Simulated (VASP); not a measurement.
Here is a VASP 6.6.1 calculation.

The input INCAR:

```
  PREC = Accurate
  ENCUT = 500
  EDIFF = 1E-7
  ISMEAR = 0
  SIGMA = 0.15
  LREAL = False
  LASPH = True
  NELM = 120
  ALGO = Normal
  ISIF = 3
  LWAVE = False
  LCHARG = False
  GGA = PE
  IBRION = 2
  NSW = 36
  EDIFFG = -0.08
  GGA_COMPAT = False
  NELMIN = 4
```

The input KPOINTS:

```
regular mesh
0
Gamma
  3 3 2
```

The input POSCAR:

```
Ga2SeS3
1.0
    4.1894273200      0.0000000000      0.0000000000
   -2.0947136600      3.6281504900      0.0000000000
    0.0000000000      0.0000000000      9.4188644900
Ga Se S
2 1 3
Direct
    0.3333333300      0.6666666700      0.0000000000
    0.6666666700      0.3333333300      0.0000000000
    0.0000000000      0.0000000000      0.5000000000
    0.0000000000      0.0000000000      0.2380681500
    0.0000000000      0.0000000000      0.7619318500
    0.0000000000      0.0000000000      0.0000000000
```

Potentials or basis: VASP PAW PBE potentials, release 64 (Ga_d, Se, S).

Launch:

```bash
$ cat potpaw_PBE.64/Ga_d/POTCAR potpaw_PBE.64/Se/POTCAR potpaw_PBE.64/S/POTCAR > POTCAR
$ mpirun -np 1 vasp_std > vasp.out
```

(1) What does it give for the relaxed cell?

(2) Predict the space group after relaxing (to 0.1 Å).

(3) Predict the relaxed volume.

Results:

(1) a = 5.151 Å, b = 5.151 Å, c = 9.618 Å, α = 90.00°, β = 90.00°, γ = 120.00°.

(2) P6/mmm (No. 191).

(3) 36.84 Å³/atom.

Caveat: the k points lie up to 0.47 Å⁻¹ apart in the final cell; the volume moved by over 15 % at a fixed basis, so the end points are rough.

Time and hardware: the PBE cell relaxation behind this (6 atoms in its input) took 4.6 min of wall time on one MPI rank of Intel Xeon (Emerald Rapids). The host was shared with other jobs, which can slow a run.
